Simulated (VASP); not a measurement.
## WS2: single point with PBEsol+D3(BJ)

The system is WS2, a slab with vacuum.

```
W S
1.0
     3.17587    0.00000    0.00000
    -1.58793    2.75038    0.00000
     0.00000    0.00000   17.21911
W S
1 2
Direct
  0.33333 0.66667 0.00000
  0.65450 0.33333 0.90714
  0.67883 0.33333 0.09286
```

This cell differs from its parent crystal: atoms displaced along a vibrational mode, the cell strained.

| Quantity | Value |
| --- | --- |
| Program | VASP 6.6.1 |
| Task | single point |
| Functional | PBEsol |
| Dispersion | D3(BJ) |
| Potentials or basis | VASP PAW PBE potentials, release 64 (W_sv, S) |
| Cutoff | 520 eV |
| k mesh | 12 × 12 × 2 |
| Occupations | gaussian, width 0.05 eV |
| Spin | no spin polarisation |

```
Largest force              : 0.907 eV/Å
Band gap on the k mesh     : 1.90 eV (least direct gap 1.91 eV)
Dispersion energy per atom : -0.244 eV
```

Forces on the atoms (eV/Å):
```
W    0.000  0.021  0.000
S    0.351 -0.011  0.836
S   -0.351 -0.011 -0.836
```

Levels at points of the mesh, in eV from the valence-band top:
```tsv
k point	band 10	band 11	band 12	band 13	band 14	band 15	band 16	band 17
(0.00, 0.00, 0.00)	-2.20	-1.49	-1.49	-0.20	2.82	2.82	3.01	3.01
(0.50, 0.00, 0.00)	-3.29	-2.24	-1.17	-0.96	2.88	3.26	3.93	4.58
(0.00, 0.50, 0.00)	-3.29	-2.23	-1.17	-0.96	2.88	3.26	3.94	4.56
(0.00, 0.00, 0.50)	-2.20	-1.49	-1.49	-0.20	2.82	2.82	3.01	3.01
(0.50, 0.00, 0.50)	-3.29	-2.24	-1.17	-0.96	2.88	3.26	3.93	4.58
(0.00, 0.50, 0.50)	-3.29	-2.23	-1.17	-0.96	2.88	3.26	3.94	4.56
```

It took 2 min on 1 thread of Intel(R) Xeon(R) 6975P-C (Granite Rapids), with other jobs on the host, peak memory 0.41 GiB.

Caveat: the cell differs from its parent crystal (atoms displaced along a vibrational mode, the cell strained); there is no dipole correction, which matters where the two faces differ; the PAW data sets were made with another functional, which shifts forces and pressure a little; spin-orbit coupling is left out, which moves the levels of the heavy elements.
